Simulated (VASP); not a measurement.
# C6O in VASP: single point with PBE+D3(BJ)

Aim: the single point of C6O with PBE+D3(BJ).

Program: VASP 6.6.1. These are calculated values, not measurements. Logs are shortened: lines on timing, memory, paths and dates and some standing lists are left out, and cuts for length are marked.

**1. The cell of the first run**

The cell holds a slab with vacuum, 7 atoms: a = 2.466 Å, b = 2.465 Å, c = 25.784 Å, α = 90.00°, β = 90.00°, γ = 120.01°.

**2. Single point, PBE+D3(BJ), collinear spin, ferromagnetic start**

INCAR reads:

```
PREC = Accurate ; ENCUT = 520
EDIFF = 1E-7 ; ISMEAR = 0
SIGMA = 0.05 ; LREAL = False
LASPH = True ; NELM = 150
ALGO = Normal ; ISIF = 2
LWAVE = False ; LCHARG = True
ISPIN = 2 ; MAGMOM = 0 0 0 0 0 0 2
LORBIT = 11 ; LDIPOL = True
IDIPOL = 3 ; DIPOL = 0.5 0.5 0.507
GGA = PE ; IVDW = 12
LELF = True ; LVHAR = True
LVACPOTAV = True ; NBANDS = 28
```

KPOINTS reads:

```
regular mesh
0
Gamma
  12 12 1
```

POSCAR reads:

```
C6O
1.0
    2.4656258796      0.0000000000      0.0000000000
   -1.2328129398      2.1341717713      0.0000000000
    0.0000000000      0.0000000000     25.7842703304
C O
6 1
Direct
    0.6666996624      0.3333993247      0.3296583495
    0.3333003377      0.6666006753      0.3296583495
    0.1667446332      0.3334892664      0.4628702498
    0.8332553668      0.6665107336      0.4628702498
    0.6667053760      0.3334107521      0.6944250889
    0.3332946240      0.6665892479      0.6944250889
    1.0000000000      1.0000000000      0.5753405931
```

Potentials or basis: VASP PAW PBE potentials, release 64 (C, O).

On the command line:

```sh
cat potpaw_PBE.64/C/POTCAR potpaw_PBE.64/O/POTCAR > POTCAR
mpirun -np 1 vasp_std > vasp.out
```

OUTCAR:

```text
PREC = Accurate
   ENCUT = 520
   EDIFF = 1E-7
   ISMEAR = 0
   LREAL = False
   LASPH = True
   NELM = 150
   ISIF = 2
   ISPIN = 2
   LORBIT = 11
   GGA = PE
   IVDW = 12
 IVDW          = 12

 ion  position               nearest neighbor table
   1  0.667  0.333  0.330-   2 1.42   2 1.42   2 1.42
   2  0.333  0.667  0.330-   1 1.42   1 1.42   1 1.42
   3  0.167  0.333  0.463-   4 1.42   4 1.42   4 1.42
   4  0.833  0.667  0.463-   3 1.42   3 1.42   3 1.42
   5  0.667  0.333  0.694-   6 1.42   6 1.42   6 1.42
   6  0.333  0.667  0.694-   5 1.42   5 1.42   5 1.42
   7  0.000  0.000  0.575-

  Warning from LATTYP: Monoclinic adjustment (A1->A3, A2->A1, A3->A2)!
  LATTYP: Found a base centered orthorhombic cell.
 ALAT       =     2.4656258796
 B/A-ratio  =     1.7311399827
 C/A-ratio  =    10.4574950092

  Lattice vectors:

 A1 = (   1.2328129398,  -2.1341717713,   0.0000000000)
 A2 = (   1.2328129398,   2.1341717713,   0.0000000000)
 A3 = (   0.0000000000,   0.0000000000,  25.7842703304)

Analysis of symmetry for initial positions (statically):
=====================================================================
 Subroutine PRICEL returns:
 Original cell was already a primitive cell.

 Routine SETGRP: Setting up the symmetry group for a
 base centered orthorhombic supercell.

 Subroutine GETGRP returns: Found  4 space group operations
 (whereof  4 operations were pure point group operations)
 out of a pool of  8 trial point group operations.

The static configuration has the point symmetry C_2v.

Analysis of symmetry for dynamics (positions and initial velocities):
=====================================================================
 Subroutine PRICEL returns:
 Original cell was already a primitive cell.

 Routine SETGRP: Setting up the symmetry group for a
 base centered orthorhombic supercell.

 Subroutine GETGRP returns: Found  4 space group operations
 (whereof  4 operations were pure point group operations)
 out of a pool of  8 trial point group operations.

The dynamic configuration has the point symmetry C_2v.

Analysis of structural, dynamic, and magnetic symmetry:
=====================================================================
 Subroutine PRICEL returns:
 Original cell was already a primitive cell.

 Routine SETGRP: Setting up the symmetry group for a
 base centered orthorhombic supercell.

 Subroutine GETGRP returns: Found  4 space group operations
 (whereof  4 operations were pure point group operations)
 out of a pool of  8 trial point group operations.

The overall configuration has the point symmetry C_2v.

 Subroutine INISYM returns: Found  4 space group operations
 (whereof  4 operations are pure point group operations),
 and found     1 'primitive' translations

----------------------------------------------------------------------------------------

                                     Primitive cell

  volume of cell :     135.6786

  direct lattice vectors                    reciprocal lattice vectors
     2.465625880  0.000000000  0.000000000     0.405576535  0.234282923  0.000000000
    -1.232812940  2.134171771  0.000000000     0.000000000  0.468565845  0.000000000
     0.000000000  0.000000000 25.784270330     0.000000000  0.000000000  0.038783335

  length of vectors
     2.465625880  2.464653504 25.784270330     0.468381056  0.468565845  0.038783335

  position of ions in fractional coordinates (direct lattice)
     0.666699662  0.333399325  0.329658350
     0.333300338  0.666600675  0.329658350
     0.166744633  0.333489266  0.462870250
     0.833255367  0.666510734  0.462870250
     0.666705376  0.333410752  0.694425089
     0.333294624  0.666589248  0.694425089
     0.000000000  0.000000000  0.575340593

  ion indices of the primitive-cell ions
   primitive index   ion index
                 1           1
                 2           2
                 3           3
                 4           4
                 5           5
                 6           6
                 7           7

----------------------------------------------------------------------------------------

 KPOINTS: regular mesh

Automatic generation of k-mesh.
 Grid dimensions read from file:
 generate k-points for:   12   12    1

 Generating k-lattice:

  Cartesian coordinates                     Fractional coordinates (reciprocal lattice)
     0.033798045  0.019523577  0.000000000     0.083333333  0.000000000  0.000000000
     0.000000000  0.039047154  0.000000000     0.000000000  0.083333333  0.000000000
     0.000000000  0.000000000  0.038783335     0.000000000  0.000000000  1.000000000

  Length of vectors
     0.039031755  0.039047154  0.038783335

  Shift w.r.t. Gamma in fractional coordinates (k-lattice)
     0.000000000  0.000000000  0.000000000

 Subroutine IBZKPT returns following result:
 ===========================================

 Found     43 irreducible k-points:

 Following reciprocal coordinates:
            Coordinates               Weight
  0.000000  0.000000  0.000000      1.000000
  0.083333  0.000000  0.000000      4.000000
  0.166667  0.000000  0.000000      4.000000
  0.250000  0.000000  0.000000      4.000000
  0.333333  0.000000  0.000000      4.000000
  0.416667  0.000000  0.000000      4.000000
[... 16 lines left out ...]
  0.333333  0.166667  0.000000      4.000000
  0.416667  0.166667  0.000000      4.000000
 [... further k-points ...]
   k-points           NKPTS =     43   k-points in BZ     NKDIM =     43   number of bands    NBANDS=     28
   number of dos      NEDOS =    301   number of ions     NIONS =      7
   total plane-waves  NPLWV =  62208
   dimension x,y,z NGX =    18 NGY =   18 NGZ =  192
   dimension x,y,z NGXF=    36 NGYF=   36 NGZF=  384
   ions per type =               6   1
   NGX,Y,Z   is equivalent  to a cutoff of  12.14, 12.14, 12.38 a.u.
   NGXF,Y,Z  is equivalent  to a cutoff of  24.27, 24.28, 24.76 a.u.
 SYSTEM =  unknown system
   PREC   = accura    normal or accurate (medium, high low for compatibility)
   ISTART =      0    job   : 0-new  1-cont  2-samecut
   ICHARG =      2    charge: 1-file 2-atom 10-const
   ISPIN  =      2    spin polarized calculation?
   LNONCOLLINEAR =      F non collinear calculations
   LSORBIT =      F    spin-orbit coupling
   LASPH  =      T    aspherical Exc in radial PAW
   ENCUT  =  520.0 eV  38.22 Ry    6.18 a.u.   4.58  4.58 47.94*2*pi/ulx,y,z
   NELM   =    150;   NELMIN=  2; NELMDL= -5     # of ELM steps
   EDIFF  = 0.1E-06   stopping-criterion for ELM
   LREAL  =      F    real-space projection
   EDIFFG = 0.1E-05   stopping-criterion for IOM
   NSW    =      0    number of steps for IOM
   IBRION =     -1    ionic relax: 0-MD 1-quasi-New 2-CG
   NFREE  =      0    steps in history (QN), initial steepest desc. (CG)
   ISIF   =      2    stress and relaxation
   ISYM   =      2    0-nonsym 1-usesym 2-fastsym
   POTIM  = 0.5000    time-step for ionic-motion
   TEBEG  =    0.0;   TEEND  =   0.0 temperature during run
   PSTRESS=    0.0 pullay stress
   NELECT =      30.0000    total number of electrons
   NUPDOWN=      -1.0000    fix difference up-down
   EMIN   =  10.00;   EMAX   =-10.00  energy-range for DOS
   EFERMI =   0.00;   METHOD = LEGACY
   ISMEAR =     0;   SIGMA  =   0.05  broadening in eV -4-tet -1-fermi 0-gaus
   EFERMI_NEDOS =   21; number of points for ismear=-14 and -15
   IALGO  =     38    algorithm
   IMIX   =      4    mixing-type and parameters
     AMIX     =   0.40;   BMIX     =  1.00
     AMIX_MAG =   1.60;   BMIX_MAG =  1.00
  volume/ion in A,a.u.               =      19.38       130.80
  Fermi-wavevector in a.u.,A,eV,Ry     =   0.989946  1.870726 13.333612  0.979993
  Thomas-Fermi vector in A             =   2.121581
   LORBIT       =     11    0 simple, 1 ext, 2 COOP (PROOUT), +10 PAW based schemes
   GGA     = PE    functional components
   LHFCALC =     F    Hartree Fock is set to
   AEXX    =    0.0000 exact exchange contribution
   IVDW    =    12    specifies the selected vdW correction
   LEPSILON=     F    determine dielectric tensor
   LRPA    =     F    only Hartree local field effects (RPA)
 spin polarized calculation
 Gauss-broadening in eV      SIGMA  =   0.05
  energy-cutoff  :      520.00
  volume of cell :      135.68
 maximum number of plane-waves:      3704
   NGX =  9   NGY =  9   NGZ = 95

 dipolmoment           0.000000      0.000000     -0.002096 electrons x Angstroem

 number of electron      29.9999998 magnetization       1.9337455

 dipolmoment           0.000000      0.000000      0.031870 electrons x Angstroem

 Free energy of the ion-electron system (eV)
  ---------------------------------------------------
  ext. energy  EPLUGINS =         0.00000000
  ---------------------------------------------------
  free energy    TOTEN  =       -57.93101521 eV

  energy without entropy =      -57.92833661  energy(sigma->0) =      -57.92967591

 E-fermi :  -1.1269     XC(G=0):  -5.2587

 val. band max:       -1.1279900682   @ k =   0.2500   0.3333   0.0000
 cond. band min:      -1.1262473354   @ k =   0.4167   0.2500   0.0000
 fundamental gap:      0.0017427328
 Fermi energy:        -1.1268758584

 spin component 1

 k-point     1 :       0.0000    0.0000    0.0000
  band No.  band energies     occupation
      1     -20.5767      1.00000
      2     -20.1878      1.00000
      3     -19.8508      1.00000
      4     -19.4350      1.00000
      5      -8.8606      1.00000
      6      -7.8453      1.00000
[... 19 lines left out ...]
     26       7.9199      0.00000
     27       7.9344      0.00000

 k-point     2 :       0.0833    0.0000    0.0000
  band No.  band energies     occupation
      1     -20.4125      1.00000
      2     -20.0832      1.00000
      3     -19.6983      1.00000
      4     -19.2725      1.00000
      5      -8.6632      1.00000
      6      -7.6560      1.00000
[... 652 lines left out ...]
 k-point    24 :       0.4167    0.1667    0.0000
  band No.  band energies     occupation
      1     -18.3971      1.00000
      2     -14.9071      1.00000
      3     -14.2585      1.00000
      4     -13.8812      1.00000
      5     -13.7878      1.00000
      6     -13.2355      1.00000
[... 19 lines left out ...]
     26      11.7693      0.00000
     27      11.8788      0.00000

 [... further k-points ...]

 spin component 2

 k-point     1 :       0.0000    0.0000    0.0000
  band No.  band energies     occupation
      1     -20.5745      1.00000
      2     -19.8992      1.00000
      3     -19.4373      1.00000
      4     -17.1222      1.00000
      5      -8.8427      1.00000
      6      -7.7451      1.00000
[... 19 lines left out ...]
     26       7.9285      0.00000
     27       7.9429      0.00000

 k-point     2 :       0.0833    0.0000    0.0000
  band No.  band energies     occupation
      1     -20.4103      1.00000
      2     -19.7353      1.00000
      3     -19.2733      1.00000
      4     -17.0163      1.00000
      5      -8.6452      1.00000
      6      -7.5527      1.00000
[... 652 lines left out ...]
 k-point    24 :       0.4167    0.1667    0.0000
  band No.  band energies     occupation
      1     -15.0832      1.00000
      2     -14.9054      1.00000
      3     -14.2299      1.00000
      4     -13.8792      1.00000
      5     -13.7740      1.00000
      6     -13.2218      1.00000
[... 19 lines left out ...]
     26      11.7883      0.00000
     27      11.9531      0.00000

 [... further k-points ...]

 [bands above 27 left out]

------------------------ aborting loop because EDIFF is reached ----------------------------------------

 Edisp (eV)   -0.83491

 E8    (eV) :    -0.2404

  FORCE on cell =-STRESS in cart. coord.  units (eV):
  Direction    XX          YY          ZZ          XY          YZ          ZX
  --------------------------------------------------------------------------------------
  -------------------------------------------------------------------------------------
  Total      -0.62222    -0.32652    -0.05353     0.00000     0.00000     0.00000
  in kB      -7.34752    -3.85576    -0.63214     0.00000     0.00000     0.00000
  external pressure =       -3.95 kB  Pullay stress =        0.00 kB

 VOLUME and BASIS-vectors are now :
 -----------------------------------------------------------------------------
  energy-cutoff  :      520.00
  volume of cell :      135.68
      direct lattice vectors                 reciprocal lattice vectors
     2.465625880  0.000000000  0.000000000     0.405576535  0.234282923  0.000000000
    -1.232812940  2.134171771  0.000000000     0.000000000  0.468565845  0.000000000
     0.000000000  0.000000000 25.784270330     0.000000000  0.000000000  0.038783335

 POSITION                                       TOTAL-FORCE (eV/Angst)
 -----------------------------------------------------------------------------------
      1.23281      0.71153      8.50000         0.000000      0.072800     -0.000002
      0.00000      1.42264      8.50000         0.000000     -0.072800     -0.000002
     -0.00000      0.71172     11.93477         0.000000     -0.007478     -0.000162
      1.23281      1.42245     11.93477         0.000000      0.007478     -0.000162
      1.23281      0.71156     17.90524         0.000000     -0.006268      0.000353
      0.00000      1.42262     17.90524        -0.000000      0.006268      0.000353
      0.00000      0.00000     14.83474         0.000000      0.000000     -0.000377
 -----------------------------------------------------------------------------------
    total drift:                               -0.000000      0.000000     -0.000335

  FREE ENERGIE OF THE ION-ELECTRON SYSTEM (eV)
  ---------------------------------------------------
  free  energy   TOTEN  =       -58.7659252312 eV

  energy  without entropy=      -58.7632466332  energy(sigma->0) =      -58.76458593

 vacuum level on the upper side and lower side of the slab         4.306         3.210

 total charge

# of ion       s       p       d       tot
------------------------------------------
    1        0.863   1.786   0.000   2.650
    2        0.863   1.786   0.000   2.650
    3        0.865   1.782   0.000   2.647
    4        0.865   1.782   0.000   2.647
    5        0.864   1.782   0.000   2.647
    6        0.864   1.782   0.000   2.647
    7        1.630   2.946   0.000   4.576
--------------------------------------------------
tot          6.815  13.648   0.000  20.463

 magnetization (x)

# of ion       s       p       d       tot
------------------------------------------
    1        0.000   0.001   0.000   0.001
    2        0.000   0.001   0.000   0.001
    3        0.000   0.008   0.000   0.008
    4        0.000   0.008   0.000   0.008
    5        0.000   0.005   0.000   0.006
    6        0.000   0.005   0.000   0.006
    7        0.019   1.558   0.000   1.577
--------------------------------------------------
tot          0.020   1.586   0.000   1.606
```

Wall time 5.2 min (1 thread of Intel Xeon 6975P-C (Granite Rapids), shared host); peak memory 0.44 GiB.

What came out:

```
Free energy                                           : -58.7659 eV
Largest force                                         : 0.073 eV/Å
Net moment                                            : 1.93 μB per cell
Site moments                                          : C +0.00, +0.01 (each value once); O +1.58 μB
Valence electrons inside the program's atomic spheres : C 2.65; O 4.58
Dispersion energy per atom                            : -0.119 eV
```

Forces on the atoms (eV/Å):
```
C    0.000  0.073  0.000
C    0.000 -0.073  0.000
C    0.000 -0.007  0.000
C    0.000  0.007  0.000
C    0.000 -0.006  0.000
C    0.000  0.006  0.000
O    0.000  0.000  0.000
```
